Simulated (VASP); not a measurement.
# MnSe (F-43m) in VASP: notebook

MnSe is run at these levels: LDA; tasks: single point.

Everything below comes from runs of VASP 6.6.1. Logs are shortened: lines on timing, memory, paths and dates and some standing lists are left out, and cuts for length are marked.

## Step 1: The cell of the first run

The structure is cubic, space group F-43m (No. 216). Conventional cell: a = 5.820 Å, b = 5.820 Å, c = 5.820 Å, α = 90.00°, β = 90.00°, γ = 90.00°. Within 3.3 Å of Mn (site symmetry -43m) lie 4 Se at 2.52 Å. Se (site symmetry -43m) has 4 Mn at 2.52 Å within 3.3 Å.

## Step 2: Single point, LDA

INCAR reads:

```
ALGO = Normal
EDIFF = 1E-6
ENCUT = 520
ISIF = 2
ISMEAR = 0
LASPH = T
LCHARG = F
LREAL = F
LWAVE = F
NBANDS = 16
NELM = 80
PREC = Accurate
SIGMA = 0.05
```

KPOINTS reads:

```
k-points
0
Gamma
  10 10 10
```

POSCAR reads:

```
MnSe
1.0
    0.0000000000      2.9099991734      2.9099991734
    2.9099991734      0.0000000000      2.9099991734
    2.9099991734      2.9099991734      0.0000000000
Mn Se
1 1
Direct
    0.0000000000      0.0000000000      0.0000000000
    0.7500000000      0.7500000000      0.7500000000
```

Potentials or basis: VASP PAW LDA potentials, release 64 (Mn_pv, Se).

Started as:

```sh
cat potpaw_LDA.64/Mn_pv/POTCAR potpaw_LDA.64/Se/POTCAR > POTCAR
mpirun -np 1 vasp_std > vasp.out
```

OUTCAR:

```text
EDIFF = 1E-6
   ENCUT = 520
   ISIF = 2
   ISMEAR = 0
   LASPH = T
   LREAL = F
   NELM = 80
   PREC = Accurate

 ion  position               nearest neighbor table
   1  0.000  0.000  0.000-   2 2.52   2 2.52   2 2.52   2 2.52
   2  0.750  0.750  0.750-   1 2.52   1 2.52   1 2.52   1 2.52

  LATTYP: Found a face centered cubic cell.
 ALAT       =     5.8199983468

  Lattice vectors:

 A1 = (   0.0000000000,   2.9099991734,   2.9099991734)
 A2 = (   2.9099991734,   0.0000000000,   2.9099991734)
 A3 = (   2.9099991734,   2.9099991734,   0.0000000000)

Analysis of symmetry for initial positions (statically):
=====================================================================
 Subroutine PRICEL returns:
 Original cell was already a primitive cell.

 Routine SETGRP: Setting up the symmetry group for a
 face centered cubic supercell.

 Subroutine GETGRP returns: Found 24 space group operations
 (whereof 24 operations were pure point group operations)
 out of a pool of 48 trial point group operations.

The static configuration has the point symmetry T_d .

Analysis of symmetry for dynamics (positions and initial velocities):
=====================================================================
 Subroutine PRICEL returns:
 Original cell was already a primitive cell.

 Routine SETGRP: Setting up the symmetry group for a
 face centered cubic supercell.

 Subroutine GETGRP returns: Found 24 space group operations
 (whereof 24 operations were pure point group operations)
 out of a pool of 48 trial point group operations.

The dynamic configuration has the point symmetry T_d .

 Subroutine INISYM returns: Found 24 space group operations
 (whereof 24 operations are pure point group operations),
 and found     1 'primitive' translations

----------------------------------------------------------------------------------------

                                     Primitive cell

  volume of cell :      49.2843

  direct lattice vectors                    reciprocal lattice vectors
     0.000000000  2.909999173  2.909999173    -0.171821355  0.171821355  0.171821355
     2.909999173  0.000000000  2.909999173     0.171821355 -0.171821355  0.171821355
     2.909999173  2.909999173  0.000000000     0.171821355  0.171821355 -0.171821355

  length of vectors
     4.115360298  4.115360298  4.115360298     0.297603316  0.297603316  0.297603316

  position of ions in fractional coordinates (direct lattice)
     0.000000000  0.000000000  0.000000000
     0.750000000  0.750000000  0.750000000

  ion indices of the primitive-cell ions
   primitive index   ion index
                 1           1
                 2           2

----------------------------------------------------------------------------------------

 KPOINTS: k-points

Automatic generation of k-mesh.
 Grid dimensions read from file:
 generate k-points for:   10   10   10

 Generating k-lattice:

  Cartesian coordinates                     Fractional coordinates (reciprocal lattice)
    -0.017182135  0.017182135  0.017182135     0.100000000  0.000000000  0.000000000
     0.017182135 -0.017182135  0.017182135     0.000000000  0.100000000  0.000000000
     0.017182135  0.017182135 -0.017182135     0.000000000  0.000000000  0.100000000

  Length of vectors
     0.029760332  0.029760332  0.029760332

  Shift w.r.t. Gamma in fractional coordinates (k-lattice)
     0.000000000  0.000000000  0.000000000

 Subroutine IBZKPT returns following result:
 ===========================================

 Found     47 irreducible k-points:

 Following reciprocal coordinates:
            Coordinates               Weight
  0.000000  0.000000  0.000000      1.000000
  0.100000  0.000000  0.000000      8.000000
  0.200000  0.000000  0.000000      8.000000
  0.300000  0.000000  0.000000      8.000000
  0.400000  0.000000  0.000000      8.000000
  0.500000  0.000000  0.000000      4.000000
[... 16 lines left out ...]
  0.300000  0.300000  0.000000      6.000000
  0.400000  0.300000  0.000000     24.000000
 [... further k-points ...]
   k-points           NKPTS =     47   k-points in BZ     NKDIM =     47   number of bands    NBANDS=     16
   number of dos      NEDOS =    301   number of ions     NIONS =      2
   total plane-waves  NPLWV =  32768
   dimension x,y,z NGX =    32 NGY =   32 NGZ =   32
   dimension x,y,z NGXF=    64 NGYF=   64 NGZF=   64
   ions per type =               1   1
   NGX,Y,Z   is equivalent  to a cutoff of  12.93, 12.93, 12.93 a.u.
   NGXF,Y,Z  is equivalent  to a cutoff of  25.85, 25.85, 25.85 a.u.
 SYSTEM =  unknown system
   PREC   = accura    normal or accurate (medium, high low for compatibility)
   ISTART =      0    job   : 0-new  1-cont  2-samecut
   ICHARG =      2    charge: 1-file 2-atom 10-const
   ISPIN  =      1    spin polarized calculation?
   LNONCOLLINEAR =      F non collinear calculations
   LSORBIT =      F    spin-orbit coupling
   LASPH  =      T    aspherical Exc in radial PAW
   ENCUT  =  520.0 eV  38.22 Ry    6.18 a.u.   7.65  7.65  7.65*2*pi/ulx,y,z
   NELM   =     80;   NELMIN=  2; NELMDL= -5     # of ELM steps
   EDIFF  = 0.1E-05   stopping-criterion for ELM
   LREAL  =      F    real-space projection
   EDIFFG = 0.1E-04   stopping-criterion for IOM
   NSW    =      0    number of steps for IOM
   IBRION =     -1    ionic relax: 0-MD 1-quasi-New 2-CG
   NFREE  =      0    steps in history (QN), initial steepest desc. (CG)
   ISIF   =      2    stress and relaxation
   ISYM   =      2    0-nonsym 1-usesym 2-fastsym
   POTIM  = 0.5000    time-step for ionic-motion
   TEBEG  =    0.0;   TEEND  =   0.0 temperature during run
   PSTRESS=    0.0 pullay stress
   NELECT =      19.0000    total number of electrons
   NUPDOWN=      -1.0000    fix difference up-down
   EMIN   =  10.00;   EMAX   =-10.00  energy-range for DOS
   EFERMI =   0.00;   METHOD = LEGACY
   ISMEAR =     0;   SIGMA  =   0.05  broadening in eV -4-tet -1-fermi 0-gaus
   EFERMI_NEDOS =   21; number of points for ismear=-14 and -15
   IALGO  =     38    algorithm
   IMIX   =      4    mixing-type and parameters
     AMIX     =   0.40;   BMIX     =  1.00
     AMIX_MAG =   1.60;   BMIX_MAG =  1.00
  volume/ion in A,a.u.               =      24.64       166.29
  Fermi-wavevector in a.u.,A,eV,Ry     =   1.191488  2.251587 19.315439  1.419645
  Thomas-Fermi vector in A             =   2.327549
   LORBIT       =      0    0 simple, 1 ext, 2 COOP (PROOUT), +10 PAW based schemes
   GGA     = CA    functional components
   LHFCALC =     F    Hartree Fock is set to
   AEXX    =    0.0000 exact exchange contribution
   IVDW    =     0    specifies the selected vdW correction
   LEPSILON=     F    determine dielectric tensor
   LRPA    =     F    only Hartree local field effects (RPA)
 non-spin polarized calculation
 Gauss-broadening in eV      SIGMA  =   0.05
  energy-cutoff  :      520.00
  volume of cell :       49.28
 maximum number of plane-waves:      1363
   NGX = 15   NGY = 15   NGZ = 15

 number of electron      19.0000008 magnetization

 Free energy of the ion-electron system (eV)
  ---------------------------------------------------
  ext. energy  EPLUGINS =         0.00000000
  ---------------------------------------------------
  free energy    TOTEN  =       -12.75484313 eV

  energy without entropy =      -12.74823348  energy(sigma->0) =      -12.75153831

 E-fermi :   2.9436     XC(G=0):  -9.5547

 val. band max:        2.9402998516   @ k =   0.5000   0.3000   0.1000
 cond. band min:       2.9460693432   @ k =   0.5000   0.4000   0.1000
 fundamental gap:      0.0057694916
 Fermi energy:         2.9436405472

 k-point     1 :       0.0000    0.0000    0.0000
  band No.  band energies     occupation
      1     -44.2300      2.00000
      2     -44.2300      2.00000
      3     -44.2300      2.00000
      4     -10.6554      2.00000
      5      -0.1237      2.00000
      6      -0.1237      2.00000
[... 8 lines left out ...]
     15       9.5428      0.00000
     16       9.5428      0.00000

 k-point     2 :       0.1000    0.0000    0.0000
  band No.  band energies     occupation
      1     -44.2302      2.00000
      2     -44.2300      2.00000
      3     -44.2300      2.00000
      4     -10.6080      2.00000
      5      -0.3243      2.00000
      6      -0.1095      2.00000
[... 8 lines left out ...]
     15       9.7013      0.00000
     16       9.7013      0.00000

 k-point     3 :       0.2000    0.0000    0.0000
  band No.  band energies     occupation
      1     -44.2309      2.00000
      2     -44.2301      2.00000
      3     -44.2301      2.00000
      4     -10.4797      2.00000
      5      -0.7913      2.00000
      6      -0.0744      2.00000
[... 8 lines left out ...]
     15      10.0183      0.00000
     16      10.0183      0.00000

 k-point     4 :       0.3000    0.0000    0.0000
  band No.  band energies     occupation
      1     -44.2318      2.00000
      2     -44.2303      2.00000
      3     -44.2303      2.00000
      4     -10.3118      2.00000
      5      -1.2975      2.00000
      6      -0.0362      2.00000
[... 8 lines left out ...]
     15      10.1675      0.00000
     16      10.1675      0.00000

 k-point     5 :       0.4000    0.0000    0.0000
  band No.  band energies     occupation
      1     -44.2324      2.00000
      2     -44.2304      2.00000
      3     -44.2304      2.00000
      4     -10.1674      2.00000
      5      -1.6744      2.00000
      6      -0.0103      2.00000
[... 8 lines left out ...]
     15      10.1197      0.00000
     16      10.4064      0.00000

 k-point     6 :       0.5000    0.0000    0.0000
  band No.  band energies     occupation
      1     -44.2327      2.00000
      2     -44.2304      2.00000
      3     -44.2304      2.00000
      4     -10.1100      2.00000
      5      -1.8136      2.00000
      6      -0.0018      2.00000
[... 8 lines left out ...]
     15      10.0772      0.00000
     16      10.6952      0.00000

 k-point     7 :       0.1000    0.1000    0.0000
  band No.  band energies     occupation
      1     -44.2302      2.00000
      2     -44.2300      2.00000
      3     -44.2300      2.00000
      4     -10.5922      2.00000
      5      -0.3591      2.00000
      6      -0.1172      2.00000
[... 8 lines left out ...]
     15       9.8951      0.00000
     16       9.8951      0.00000

 k-point     8 :       0.2000    0.1000    0.0000
  band No.  band energies     occupation
      1     -44.2307      2.00000
      2     -44.2302      2.00000
      3     -44.2301      2.00000
      4     -10.4909      2.00000
      5      -0.7028      2.00000
      6      -0.0978      2.00000
[... 8 lines left out ...]
     15      10.1225      0.00000
     16      10.2784      0.00000

 k-point     9 :       0.3000    0.1000    0.0000
  band No.  band energies     occupation
      1     -44.2315      2.00000
      2     -44.2303      2.00000
      3     -44.2303      2.00000
      4     -10.3357      2.00000
      5      -1.1520      2.00000
      6      -0.0862      2.00000
[... 8 lines left out ...]
     15      10.0266      0.00000
     16      10.5192      0.00000
[... 172 lines left out ...]
 k-point    19 :       0.5000    0.2000    0.0000
  band No.  band energies     occupation
      1     -44.2324      2.00000
      2     -44.2309      2.00000
      3     -44.2306      2.00000
      4     -10.0522      2.00000
      5      -1.5450      2.00000
      6      -0.3771      2.00000
[... 8 lines left out ...]
     15      10.7055      0.00000
     16      11.0757      0.00000

 k-point    20 :      -0.4000    0.2000    0.0000
  band No.  band energies     occupation
      1     -44.2324      2.00000
      2     -44.2310      2.00000
      3     -44.2305      2.00000
      4     -10.0395      2.00000
      5      -1.5172      2.00000
      6      -0.4987      2.00000
[... 8 lines left out ...]
     15      10.8717      0.00000
     16      11.0821      0.00000

 k-point    21 :      -0.3000    0.2000    0.0000
  band No.  band energies     occupation
      1     -44.2321      2.00000
      2     -44.2310      2.00000
      3     -44.2304      2.00000
      4     -10.1192      2.00000
      5      -1.3845      2.00000
      6      -0.4770      2.00000
[... 8 lines left out ...]
     15      10.2249      0.00000
     16      10.7136      0.00000

 k-point    22 :      -0.2000    0.2000    0.0000
  band No.  band energies     occupation
      1     -44.2317      2.00000
      2     -44.2307      2.00000
      3     -44.2303      2.00000
      4     -10.2550      2.00000
      5      -1.2052      2.00000
      6      -0.3185      2.00000
[... 8 lines left out ...]
     15       9.5490      0.00000
     16      10.4731      0.00000

 k-point    23 :       0.3000    0.3000    0.0000
  band No.  band energies     occupation
      1     -44.2318      2.00000
      2     -44.2306      2.00000
      3     -44.2306      2.00000
      4     -10.1989      2.00000
      5      -1.3481      2.00000
      6      -0.0531      2.00000
[... 8 lines left out ...]
     15      11.2355      0.00000
     16      12.0139      0.00000

 k-point    24 :       0.4000    0.3000    0.0000
  band No.  band energies     occupation
      1     -44.2322      2.00000
      2     -44.2308      2.00000
      3     -44.2308      2.00000
      4     -10.0854      2.00000
      5      -1.5137      2.00000
      6      -0.1186      2.00000
[... 8 lines left out ...]
     15      11.0874      0.00000
     16      12.3712      0.00000

 [... further k-points ...]
[... 5 lines left out ...]
  --------------------------------------------------------------------------------------
  -------------------------------------------------------------------------------------
  Total       -6.1897088     -6.1897088     -6.1897088     -0.0000000      0.0000000     -0.0000000
  in kB     -201.2204915   -201.2204915   -201.2204915     -0.0000000      0.0000000     -0.0000000
  external PRESSURE =    -201.2204915 kB  Pullay stress =       0.0000000 kB

 VOLUME and BASIS-vectors are now :
 -----------------------------------------------------------------------------
  energy-cutoff  :      520.00
  volume of cell :       49.28
      direct lattice vectors                 reciprocal lattice vectors
     0.000000000  2.909999173  2.909999173    -0.171821355  0.171821355  0.171821355
     2.909999173  0.000000000  2.909999173     0.171821355 -0.171821355  0.171821355
     2.909999173  2.909999173  0.000000000     0.171821355  0.171821355 -0.171821355

 POSITION                                       TOTAL-FORCE (eV/Angst)
 -----------------------------------------------------------------------------------
      0.00000      0.00000      0.00000         0.000000      0.000000      0.000000
      4.36500      4.36500      4.36500        -0.000000     -0.000000     -0.000000
 -----------------------------------------------------------------------------------
    total drift:                               -0.000000     -0.000000     -0.000000

  FREE ENERGIE OF THE ION-ELECTRON SYSTEM (eV)
  ---------------------------------------------------
  free  energy   TOTEN  =       -12.7548431349 eV

  energy  without entropy=      -12.7482334768  energy(sigma->0) =      -12.75153831
```

It took 48 s on 1 thread of Intel Xeon 8259CL, shared host; peak memory 0.17 GiB.

What came out:

| Item | Value |
| --- | --- |
| Free energy | -12.7548 eV |
| Pressure | -20.1 GPa |
| Band gap on the k mesh | zero (an odd number of electrons rules out a gap without spin polarisation) |

Caveat: the cell stands under tension; an odd number of electrons without spin polarisation forces a metal; a magnetic or distorted state may lie lower; the run has no spin polarisation; semilocal functionals often make such compounds metallic where correlation or magnetic order opens a gap, which also shifts bond lengths. Spin polarisation is off, so any magnetic state and its effect on volume and gap are missing.

## Step 3: Single point, LDA, collinear spin, ferromagnetic start

INCAR reads:

```
SYSTEM = MnSe
PREC = Accurate ; ENCUT = 520
EDIFF = 1E-6 ; ISMEAR = 0
SIGMA = 0.05 ; LREAL = .FALSE.
LASPH = .TRUE. ; NELM = 150
ALGO = Normal ; ISIF = 2
LWAVE = .FALSE. ; LCHARG = .FALSE.
ISPIN = 2 ; MAGMOM = 5 0
LORBIT = 11 ; LMAXMIX = 4
GGA = CA ; NBANDS = 20
```

KPOINTS reads:

```
Automatic mesh
0
G
  10 10 10
  0 0 0
```

POSCAR is that of step 2.

Potentials or basis: VASP PAW LDA potentials, release 64 (Mn_pv, Se).

Started as:

```sh
cat potpaw_LDA.64/Mn_pv/POTCAR potpaw_LDA.64/Se/POTCAR > POTCAR
mpirun -np 1 vasp_std > vasp.out
```

Wall time 2 min (1 thread of Intel Xeon 8259CL, shared host); peak memory 0.21 GiB.

The run converged. Its results:

```
Free energy                                           : -13.9547 eV
Pressure                                              : -3.7 GPa
Net moment                                            : 4.72 μB per cell
Site moments                                          : Mn +4.16; Se +0.09 μB
Valence electrons inside the program's atomic spheres : Mn 11.41; Se 3.90
```

Levels at points of the mesh, in eV from the Fermi level:
Spin up:
```csv
k point,band 8,band 9,band 10,band 11,band 12,band 13,band 14,band 15,band 16,band 17
"(0.00, 0.00, 0.00)",-2.84,-2.84,0.62,0.62,0.62,0.82,5.69,5.69,5.69,10.49
"(0.50, 0.00, 0.00)",-2.75,-2.75,-2.57,-0.43,-0.43,2.68,6.17,6.17,7.10,10.23
"(0.50, 0.50, 0.00)",-2.82,-2.67,-2.44,-1.83,-1.83,2.67,4.09,9.36,10.58,10.58
```
Spin down:
```
           k point  band 3  band 4  band 5  band 6  band 7  band 8  band 9  band 10  band 11  band 12
(0.00, 0.00, 0.00)  -45.92  -13.55   -2.83   -2.83   -2.83    0.61    0.61     1.52     2.91     2.91
(0.50, 0.00, 0.00)  -45.92  -12.98   -4.83   -2.76   -2.76    0.66    0.71     0.71     1.87     1.87
(0.50, 0.50, 0.00)  -45.92  -12.80   -4.74   -2.88   -2.88   -0.09    0.61     0.92     1.06     1.06
```

Caveat: the cell stands under tension; a cell with one magnetic atom can't hold antiferromagnetic order, which such compounds often take; semilocal functionals often make such compounds metallic where correlation or magnetic order opens a gap, which also shifts bond lengths. With open d or f shells a metallic result of LDA can be an artefact of self-interaction; +U or a hybrid may open a gap.

## Step 4: Single point, LDA, collinear spin, ferromagnetic start

INCAR reads:

```
ALGO = Normal
EDIFF = 1E-6
ENCUT = 520
GGA = CA
ISIF = 2
ISMEAR = 0
ISPIN = 2
LASPH = T
LCHARG = T
LELF = T
LMAXMIX = 4
LORBIT = 11
LREAL = F
LVHAR = T
LWAVE = F
MAGMOM = 0.5 0
NBANDS = 20
NELM = 150
PREC = Accurate
SIGMA = 0.05
```

KPOINTS reads:

```
k-points
0
Gamma
  10 10 10
```

POSCAR is that of step 3.

Started as:

```sh
cat potpaw_LDA.64/Mn_pv/POTCAR potpaw_LDA.64/Se/POTCAR > POTCAR
mpirun -np 1 vasp_std > vasp.out
```

It took 2.7 min on 1 thread of Intel Xeon 8259CL, shared host; peak memory 0.21 GiB.

The run converged. Its results:

| Quantity | Value |
| --- | --- |
| Free energy | -12.7548 eV |
| Pressure | -20.1 GPa |
| Net moment | 0.00 μB per cell |
| Valence electrons inside the program's atomic spheres | Mn 11.53; Se 3.78 |

Levels at points of the mesh, in eV from the Fermi level:
Spin up:
| k point | band 6 | band 7 | band 8 | band 9 | band 10 | band 11 | band 12 | band 13 |
| --- | --- | --- | --- | --- | --- | --- | --- | --- |
| (0.00, 0.00, 0.00) | -3.07 | -3.07 | -0.28 | -0.28 | 1.59 | 2.10 | 2.10 | 2.10 |
| (0.50, 0.00, 0.00) | -2.95 | -2.95 | -0.22 | -0.20 | -0.20 | 1.13 | 1.13 | 3.59 |
| (0.50, 0.50, 0.00) | -2.93 | -2.93 | -0.69 | -0.12 | -0.03 | 0.16 | 0.16 | 3.80 |
Spin down:
| k point | band 7 | band 8 | band 9 | band 10 | band 11 | band 12 |
| --- | --- | --- | --- | --- | --- | --- |
| (0.00, 0.00, 0.00) | -3.07 | -0.28 | -0.28 | 1.59 | 2.09 | 2.09 |
| (0.50, 0.00, 0.00) | -2.95 | -0.22 | -0.20 | -0.20 | 1.13 | 1.13 |
| (0.50, 0.50, 0.00) | -2.93 | -0.69 | -0.12 | -0.03 | 0.16 | 0.16 |

Caveat: the cell stands under tension; semilocal functionals often make such compounds metallic where correlation or magnetic order opens a gap, which also shifts bond lengths. With open d or f shells a metallic result of LDA can be an artefact of self-interaction; +U or a hybrid may open a gap.
